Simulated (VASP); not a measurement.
# Cr2Ge6Mo (Immm) in VASP: a series of runs

Runs on Cr2Ge6Mo. Level: PBE. Tasks: single point.

All numbers are computed with VASP 6.6.1; they aren't measurements. Logs are shortened: lines on timing, memory, paths and dates and some standing lists are left out, and cuts for length are marked.

## (1) The cell of the first run

It takes space group Immm (No. 71, orthorhombic). Conventional cell: a = 3.275 Å, b = 8.144 Å, c = 9.803 Å, α = 90.00°, β = 90.00°, γ = 90.00°. Cr (site symmetry mm2) has 10 Ge at 2.64 to 2.76 Å and 3 Cr at 3.27 Å and 1 Mo at 3.27 Å within 3.5 Å. Within 3.4 Å of Ge (site symmetry m2m) lie 9 Ge at 2.57 to 3.27 Å and 4 Cr at 2.65 Å and 1 Mo at 2.79 Å. Within 3.5 Å of Ge (site symmetry m) lie 9 Ge at 2.63 to 3.34 Å and 3 Cr at 2.64 to 2.76 Å and 2 Mo at 2.68 Å. Within 3.5 Å of Mo (site symmetry mmm) lie 10 Ge at 2.68 to 2.79 Å and 2 Cr at 3.27 Å and 2 Mo at 3.27 Å.

## (2) Single point, PBE

INCAR

```
SYSTEM = Cr2Ge6Mo
PREC     = Accurate       ! precision mode
ENCUT    = 520            ! plane-wave cutoff, eV
EDIFF    = 1E-6           ! SCF threshold, eV
ISMEAR   = 0              ! smearing method
SIGMA    = 0.1            ! smearing width, eV
LREAL    = .False.        ! projectors in reciprocal space
LASPH    = .True.         ! aspherical terms in the spheres
NELM     = 80             ! most SCF steps
ALGO     = Normal         ! electronic algorithm
ISIF     = 2              ! what is computed and relaxed
LWAVE    = .False.        ! write WAVECAR
LCHARG   = .False.        ! write CHGCAR
GGA      = PE             ! functional
NBANDS   = 71             ! bands
```

KPOINTS

```
regular mesh
0
Gamma
  6 6 6
  0 0 0
```

POSCAR

```
Cr2Ge6Mo
1.0
   -1.6372949000      4.0718956000      4.9012796000
    1.6372949000     -4.0718956000      4.9012796000
    1.6372949000      4.0718956000     -4.9012796000
Cr Ge Mo
2 6 1
Direct
    0.3334230000      0.3334230000      0.0000000000
    0.6665770000      0.6665770000      0.0000000000
    0.3420530000      0.0000000000      0.3420530000
    0.6680650000      0.3294410000      0.3386240000
    0.0091830000      0.6705590000      0.3386240000
    0.6579470000      0.0000000000      0.6579470000
    0.9908170000      0.3294410000      0.6613760000
    0.3319350000      0.6705590000      0.6613760000
    0.0000000000      0.0000000000      0.0000000000
```

Potentials or basis: VASP PAW PBE potentials, release 64 (Cr_pv, Ge_d, Mo_sv).

Started as:

```sh
cat potpaw_PBE.64/Cr_pv/POTCAR potpaw_PBE.64/Ge_d/POTCAR potpaw_PBE.64/Mo_sv/POTCAR > POTCAR
mpirun -np 1 vasp_std > vasp.out
```

OUTCAR:

```text
SYSTEM = Cr2Ge6Mo
   PREC = Accurate
   ENCUT = 520
   EDIFF = 1E-6
   ISMEAR = 0
   LREAL = .False.
   LASPH = .True.
   NELM = 80
   ISIF = 2
   GGA = PE

 ion  position               nearest neighbor table
   1  0.333  0.333  0.000-   8 2.64   5 2.64   5 2.64   8 2.64   6 2.65   3 2.65   6 2.65   3 2.65
                             4 2.76   7 2.76   9 3.27
   2  0.667  0.667  0.000-   4 2.64   7 2.64   7 2.64   4 2.64   6 2.65   3 2.65   6 2.65   3 2.65
                             8 2.76   5 2.76   9 3.27
   3  0.342  0.000  0.342-   6 2.57   1 2.65   2 2.65   2 2.65   1 2.65   8 2.76   7 2.76   7 2.76
                             8 2.76   9 2.79
   4  0.668  0.329  0.339-   7 2.63   2 2.64   2 2.64   8 2.68   8 2.68   9 2.68   9 2.68   1 2.76
                             6 2.76   6 2.76
   5  0.009  0.671  0.339-   8 2.63   1 2.64   1 2.64   7 2.68   7 2.68   9 2.68   9 2.68   2 2.76
                             6 2.76   6 2.76
   6  0.658  0.000  0.658-   3 2.57   1 2.65   2 2.65   2 2.65   1 2.65   4 2.76   5 2.76   5 2.76
                             4 2.76   9 2.79
   7  0.991  0.329  0.661-   4 2.63   2 2.64   2 2.64   5 2.68   5 2.68   9 2.68   9 2.68   1 2.76
                             3 2.76   3 2.76
   8  0.332  0.671  0.661-   5 2.63   1 2.64   1 2.64   4 2.68   4 2.68   9 2.68   9 2.68   2 2.76
                             3 2.76   3 2.76
   9  0.000  0.000  0.000-   7 2.68   5 2.68   5 2.68   7 2.68   8 2.68   4 2.68   8 2.68   4 2.68
                             3 2.79   6 2.79   2 3.27   1 3.27

  LATTYP: Found a body centered orthorhombic cell.
 ALAT       =     3.2745898000
 B/A-ratio  =     2.4869652987
 C/A-ratio  =     2.9935227918

  Lattice vectors:

 A1 = (  -1.6372949000,   4.0718956000,   4.9012796000)
 A2 = (   1.6372949000,  -4.0718956000,   4.9012796000)
 A3 = (   1.6372949000,   4.0718956000,  -4.9012796000)

Analysis of symmetry for initial positions (statically):
=====================================================================
 Subroutine PRICEL returns:
 Original cell was already a primitive cell.

 Routine SETGRP: Setting up the symmetry group for a
 body centered orthorhombic supercell.

 Subroutine GETGRP returns: Found  8 space group operations
 (whereof  8 operations were pure point group operations)
 out of a pool of  8 trial point group operations.

The static configuration has the point symmetry D_2h.

Analysis of symmetry for dynamics (positions and initial velocities):
=====================================================================
 Subroutine PRICEL returns:
 Original cell was already a primitive cell.

 Routine SETGRP: Setting up the symmetry group for a
 body centered orthorhombic supercell.

 Subroutine GETGRP returns: Found  8 space group operations
 (whereof  8 operations were pure point group operations)
 out of a pool of  8 trial point group operations.

The dynamic configuration has the point symmetry D_2h.

 Subroutine INISYM returns: Found  8 space group operations
 (whereof  8 operations are pure point group operations),
 and found     1 'primitive' translations

----------------------------------------------------------------------------------------

                                     Primitive cell

  volume of cell :     130.7052

  direct lattice vectors                    reciprocal lattice vectors
    -1.637294900  4.071895600  4.901279600     0.000000000  0.122792932  0.102014176
     1.637294900 -4.071895600  4.901279600     0.305381761  0.000000000  0.102014176
     1.637294900  4.071895600 -4.901279600     0.305381761  0.122792932  0.000000000

  length of vectors
     6.579028050  6.579028050  6.579028050     0.159640209  0.321970359  0.329144534

  position of ions in fractional coordinates (direct lattice)
     0.333423000  0.333423000  0.000000000
     0.666577000  0.666577000  0.000000000
     0.342053000  0.000000000  0.342053000
     0.668065000  0.329441000  0.338624000
     0.009183000  0.670559000  0.338624000
     0.657947000  0.000000000  0.657947000
     0.990817000  0.329441000  0.661376000
     0.331935000  0.670559000  0.661376000
     0.000000000  0.000000000  0.000000000

  ion indices of the primitive-cell ions
   primitive index   ion index
                 1           1
                 2           2
                 3           3
                 4           4
                 5           5
                 6           6
                 7           7
                 8           8
                 9           9

----------------------------------------------------------------------------------------

 KPOINTS: regular mesh

Automatic generation of k-mesh.
 Grid dimensions read from file:
 generate k-points for:    6    6    6

 Generating k-lattice:

  Cartesian coordinates                     Fractional coordinates (reciprocal lattice)
     0.000000000  0.020465489  0.017002363     0.166666667  0.000000000  0.000000000
     0.050896960  0.000000000  0.017002363     0.000000000  0.166666667 -0.000000000
     0.050896960  0.020465489  0.000000000     0.000000000 -0.000000000  0.166666667

  Length of vectors
     0.026606701  0.053661727  0.054857422

  Shift w.r.t. Gamma in fractional coordinates (k-lattice)
     0.000000000  0.000000000  0.000000000

 Subroutine IBZKPT returns following result:
 ===========================================

 Found     46 irreducible k-points:

 Following reciprocal coordinates:
            Coordinates               Weight
  0.000000  0.000000  0.000000      1.000000
  0.166667 -0.000000  0.000000      4.000000
  0.333333 -0.000000  0.000000      4.000000
  0.500000  0.000000 -0.000000      2.000000
 -0.000000  0.166667  0.000000      4.000000
  0.166667  0.166667  0.000000      8.000000
[... 16 lines left out ...]
 -0.166667  0.166667  0.166667      2.000000
  0.166667  0.333333  0.166667      4.000000
 [... further k-points ...]
   k-points           NKPTS =     46   k-points in BZ     NKDIM =     46   number of bands    NBANDS=     71
   number of dos      NEDOS =    301   number of ions     NIONS =      9
   total plane-waves  NPLWV = 125000
   dimension x,y,z NGX =    50 NGY =   50 NGZ =   50
   dimension x,y,z NGXF=   100 NGYF=  100 NGZF=  100
   ions per type =               2   6   1
   NGX,Y,Z   is equivalent  to a cutoff of  12.63, 12.63, 12.63 a.u.
   NGXF,Y,Z  is equivalent  to a cutoff of  25.27, 25.27, 25.27 a.u.
 SYSTEM =  Cr2Ge6Mo
   PREC   = accura    normal or accurate (medium, high low for compatibility)
   ISTART =      0    job   : 0-new  1-cont  2-samecut
   ICHARG =      2    charge: 1-file 2-atom 10-const
   ISPIN  =      1    spin polarized calculation?
   LNONCOLLINEAR =      F non collinear calculations
   LSORBIT =      F    spin-orbit coupling
   LASPH  =      T    aspherical Exc in radial PAW
   ENCUT  =  520.0 eV  38.22 Ry    6.18 a.u.  12.23 12.23 12.23*2*pi/ulx,y,z
   NELM   =     80;   NELMIN=  2; NELMDL= -5     # of ELM steps
   EDIFF  = 0.1E-05   stopping-criterion for ELM
   LREAL  =      F    real-space projection
   EDIFFG = 0.1E-04   stopping-criterion for IOM
   NSW    =      0    number of steps for IOM
   IBRION =     -1    ionic relax: 0-MD 1-quasi-New 2-CG
   NFREE  =      0    steps in history (QN), initial steepest desc. (CG)
   ISIF   =      2    stress and relaxation
   ISYM   =      2    0-nonsym 1-usesym 2-fastsym
   POTIM  = 0.5000    time-step for ionic-motion
   TEBEG  =    0.0;   TEEND  =   0.0 temperature during run
   PSTRESS=    0.0 pullay stress
   NELECT =     122.0000    total number of electrons
   NUPDOWN=      -1.0000    fix difference up-down
   EMIN   =  10.00;   EMAX   =-10.00  energy-range for DOS
   EFERMI =   0.00;   METHOD = LEGACY
   ISMEAR =     0;   SIGMA  =   0.10  broadening in eV -4-tet -1-fermi 0-gaus
   EFERMI_NEDOS =   21; number of points for ismear=-14 and -15
   IALGO  =     38    algorithm
   IMIX   =      4    mixing-type and parameters
     AMIX     =   0.40;   BMIX     =  1.00
     AMIX_MAG =   1.60;   BMIX_MAG =  1.00
  volume/ion in A,a.u.               =      14.52        98.00
  Fermi-wavevector in a.u.,A,eV,Ry     =   1.599916  3.023402 34.827245  2.559730
  Thomas-Fermi vector in A             =   2.697134
   LORBIT       =      0    0 simple, 1 ext, 2 COOP (PROOUT), +10 PAW based schemes
   GGA     = PE    functional components
   LHFCALC =     F    Hartree Fock is set to
   AEXX    =    0.0000 exact exchange contribution
   IVDW    =     0    specifies the selected vdW correction
   LEPSILON=     F    determine dielectric tensor
   LRPA    =     F    only Hartree local field effects (RPA)
 non-spin polarized calculation
 Gauss-broadening in eV      SIGMA  =   0.10
  energy-cutoff  :      520.00
  volume of cell :      130.71
 maximum number of plane-waves:      3544
 NGX is ok and might be reduce to    50
   NGX = 25   NGY = 25   NGZ = 25

 number of electron     121.9999975 magnetization

 Free energy of the ion-electron system (eV)
  ---------------------------------------------------
  ext. energy  EPLUGINS =         0.00000000
  ---------------------------------------------------
  free energy    TOTEN  =       -57.04152588 eV

  energy without entropy =      -57.03251827  energy(sigma->0) =      -57.03702208

 E-fermi :   9.7932     XC(G=0): -12.7323

 val. band max:        9.7763477103   @ k =   0.3333   0.3333   0.1667
 cond. band min:       9.7985645581   @ k =   0.5000   0.5000   0.0000
 fundamental gap:      0.0222168478
 Fermi energy:         9.7931514414

 k-point     1 :       0.0000    0.0000    0.0000
  band No.  band energies     occupation
      1     -51.0115      2.00000
      2     -33.2022      2.00000
      3     -33.1887      2.00000
      4     -33.1869      2.00000
      5     -33.1815      2.00000
      6     -33.0997      2.00000
[... 63 lines left out ...]
     70      13.4460      0.00000
     71      13.7065      0.00000
[... 1700 lines left out ...]
     70      12.7654      0.00000
     71      12.7865      0.00000

 [... further k-points ...]

------------------------ aborting loop because EDIFF is reached ----------------------------------------

  FORCE on cell =-STRESS in cart. coord.  units (eV):
  Direction    XX          YY          ZZ          XY          YZ          ZX
  --------------------------------------------------------------------------------------
  -------------------------------------------------------------------------------------
  Total        0.0569355      0.1792622     -0.0960034      0.0000000      0.0000000      0.0000000
  in kB        0.6979127      2.1973854     -1.1768040      0.0000000      0.0000000      0.0000000
  external PRESSURE =       0.5728313 kB  Pullay stress =       0.0000000 kB

 VOLUME and BASIS-vectors are now :
 -----------------------------------------------------------------------------
  energy-cutoff  :      520.00
  volume of cell :      130.71
      direct lattice vectors                 reciprocal lattice vectors
    -1.637294900  4.071895600  4.901279600     0.000000000  0.122792932  0.102014176
     1.637294900 -4.071895600  4.901279600     0.305381761  0.000000000  0.102014176
     1.637294900  4.071895600 -4.901279600     0.305381761  0.122792932  0.000000000

 POSITION                                       TOTAL-FORCE (eV/Angst)
 -----------------------------------------------------------------------------------
      0.00000      0.00000      3.26840        -0.000000     -0.000000     -0.002090
      0.00000      0.00000      6.53416        -0.000000      0.000000      0.002090
      0.00000      2.78561      0.00000        -0.000000     -0.004622     -0.000000
      0.00000      2.75768      3.22936         0.000000     -0.022310     -0.009156
      1.63729     -1.31421      1.67191        -0.000000     -0.022310      0.009156
      0.00000      5.35818      0.00000        -0.000000      0.004622      0.000000
      0.00000      5.38611      3.22936        -0.000000      0.022310     -0.009156
      1.63729      1.31421      1.67191         0.000000      0.022310      0.009156
      0.00000      0.00000      0.00000        -0.000000      0.000000     -0.000000
 -----------------------------------------------------------------------------------
    total drift:                                0.000000     -0.000000      0.000000

  FREE ENERGIE OF THE ION-ELECTRON SYSTEM (eV)
  ---------------------------------------------------
  free  energy   TOTEN  =       -57.0415258796 eV

  energy  without entropy=      -57.0325182749  energy(sigma->0) =      -57.03702208
```

Run time: 15 min. Hardware: 1 thread of AMD EPYC 7R43 (Zen 3), shared host; peak memory 0.51 GiB.

Results:

```yaml
Free_energy: -57.0415 eV
Pressure: 0.1 GPa
Largest_force: 0.024 eV/Å
Band_gap_on_the_k_mesh: zero (bands 61 and 62 overlap by 0.40 eV)
```

Forces in eV/Å, atoms in the order of the input:
```
Cr   0.000  0.000 -0.002
Cr   0.000  0.000  0.002
Ge   0.000 -0.005  0.000
Ge   0.000 -0.022 -0.009
Ge   0.000 -0.022  0.009
Ge   0.000  0.005  0.000
Ge   0.000  0.022 -0.009
Ge   0.000  0.022  0.009
Mo   0.000  0.000  0.000
```

Caveat: the run has no spin polarisation.

## (3) Single point, PBE

INCAR, as its differences from that of step 2:

```diff
@@ -9,3 +9,3 @@
 NELM     = 80             ! most SCF steps
-ALGO     = Normal         ! electronic algorithm
+ALGO     = Fast           ! electronic algorithm
 ISIF     = 2              ! what is computed and relaxed
```

KPOINTS is that of step 2.

POSCAR is that of step 2.

Potentials or basis: VASP PAW PBE potentials, release 64 (Cr_pv, Ge_d, Mo_sv).

Started as:

```sh
cat potpaw_PBE.64/Cr_pv/POTCAR potpaw_PBE.64/Ge_d/POTCAR potpaw_PBE.64/Mo_sv/POTCAR > POTCAR
mpirun -np 1 vasp_std > vasp.out
```

It took 38 min on 1 thread of Oxide Virtual Turin-like, shared host; peak memory 0.54 GiB.

It converged, with:

| Quantity | Value |
| --- | --- |
| Free energy | -57.0415 eV |
| Pressure | 0.1 GPa |
| Largest force | 0.024 eV/Å |
| Band gap on the k mesh | zero (bands 61 and 62 overlap by 0.40 eV) |

Forces in eV/Å, atoms in the order of the input:
```
Cr   0.000  0.000 -0.002
Cr   0.000  0.000  0.002
Ge   0.000 -0.005  0.000
Ge   0.000 -0.022 -0.009
Ge   0.000 -0.022  0.009
Ge   0.000  0.005  0.000
Ge   0.000  0.022 -0.009
Ge   0.000  0.022  0.009
Mo   0.000  0.000  0.000
```

Stress tensor (GPa, compression positive):
```
 0.16  0.00  0.00
 0.00  0.31  0.00
 0.00  0.00 -0.03
```

Levels at points of the mesh, in eV from the Fermi level:
| k point | band 59 | band 60 | band 61 | band 62 | band 63 | band 64 |
| --- | --- | --- | --- | --- | --- | --- |
| (0.00, 0.00, 0.00) | -0.17 | -0.07 | 0.14 | 0.38 | 0.67 | 2.45 |
| (0.50, 0.00, 0.00) | -0.39 | -0.37 | -0.15 | 0.43 | 0.67 | 1.05 |
| (0.00, 0.50, 0.00) | -1.36 | -0.99 | -0.83 | 0.77 | 0.79 | 1.18 |
| (0.50, 0.50, 0.00) | -1.58 | -1.37 | -0.14 | 0.01 | 0.15 | 0.76 |
| (0.50, 0.50, 0.50) | -0.41 | -0.39 | -0.31 | -0.24 | 0.16 | 0.77 |

Caveat: the run has no spin polarisation.

The gap in the log of VASP goes by the Fermi energy; the results here count the filled bands.